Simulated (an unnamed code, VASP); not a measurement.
## Two plane-wave programs on BaTiO3

INCAR

```
  PREC = Accurate
  ENCUT = 1340
  EDIFF = 1E-6
  ISMEAR = 0
  SIGMA = 0.05
  LREAL = F
  LASPH = T
  NELM = 120
  ALGO = Normal
  ISIF = 2
  LWAVE = F
  LCHARG = F
  GGA = PS
  NBANDS = 28
  GGA_COMPAT = F
```

The input KPOINTS:

```
Automatic mesh
0
Gamma
  8 8 8
```

Contents of POSCAR:

```
BaTiO3
1.0
    3.7628185168      0.0000000000      0.0000000000
    0.0000000000      2.6607481584      2.6607549057
    0.0000000000     -2.6607481584      2.6607549057
Ba Ti O
1 1 3
Direct
    0.0000000000     -0.0006210650     -0.0006210650
    0.5000000000      0.4993851274      0.4993851274
    0.0000000000      0.4993733970      0.4993733970
    0.5000000000      0.4993687272      0.9993738134
    0.5000000000      0.9993738134      0.4993687272
```

Input for the unnamed code:

```yaml
crystal:
  lattice:
    - [3.7628185168, 0.0, 0.0]
    - [0.0, 2.6607481584, 2.6607549057]
    - [0.0, -2.6607481584, 2.6607549057]
  atoms:
    - { symbol: Ba, position: [0.0, -0.000621065, -0.000621065] }
    - { symbol: Ti, position: [0.5, 0.4993851274, 0.4993851274] }
    - { symbol: O, position: [0.0, 0.499373397, 0.499373397] }
    - { symbol: O, position: [0.5, 0.4993687272, 0.9993738134] }
    - { symbol: O, position: [0.5, 0.9993738134, 0.4993687272] }
basis:
  ecutwfc: 420
  ecutrho_ratio: 4
kpoints:
  mp_grid: { grid: [8, 8, 8] }
hamiltonian:
  xc: pbesol
scf:
  occupations: { method: gaussian, width: 0.05 }
output:
  forces: true
  stress: true
  eigenvalues: true
```

Alike in both runs: task single point; functional PBEsol; k mesh 8 × 8 × 8; occupations gaussian, width 0.05 eV; no spin polarisation.

|  | VASP | unnamed code |
| --- | --- | --- |
| version | VASP 6.6.1 | unnamed code |
| potentials or method | VASP PAW PBE potentials, release 64 (Ba_sv, Ti_sv, O_h) | scalar-relativistic, plane waves, PAW |
| plane-wave cutoff (eV) | 1340 | 420 |
| valence electrons in the cell | 40 | 40 |

|  | VASP | unnamed code | unnamed code less VASP |
| --- | --- | --- | --- |
| gap on the k mesh at the Fermi level (eV) | 1.92 | 1.95 | +0.032 |
| least direct gap on the mesh (eV) | 1.92 | 1.95 | +0.032 |

VASP's potentials were made for PBE, not for PBEsol. The functional is the same, so the differences come from potentials, cutoffs and numerics. The unnamed code's warnings: near symmetry operation missed by atoms, near symmetry operations not taken, symmetry narrowed to a group.

Spin-orbit coupling is off throughout.

Time and hardware:

- unnamed code: 4 s of wall time on 2 threads of an Intel Xeon 6975P-C (Granite Rapids), started by `dft run input.yaml --threads 2 --pin off --max-ram 5120MiB --backend cpu --events-out ev --progress --plain --runs-dir out`.

Each run was timed once on a host shared with other jobs, which can slow it. A run may also have computed things that aren't shown. The unnamed code was a development build. These times show the scale of the cost.
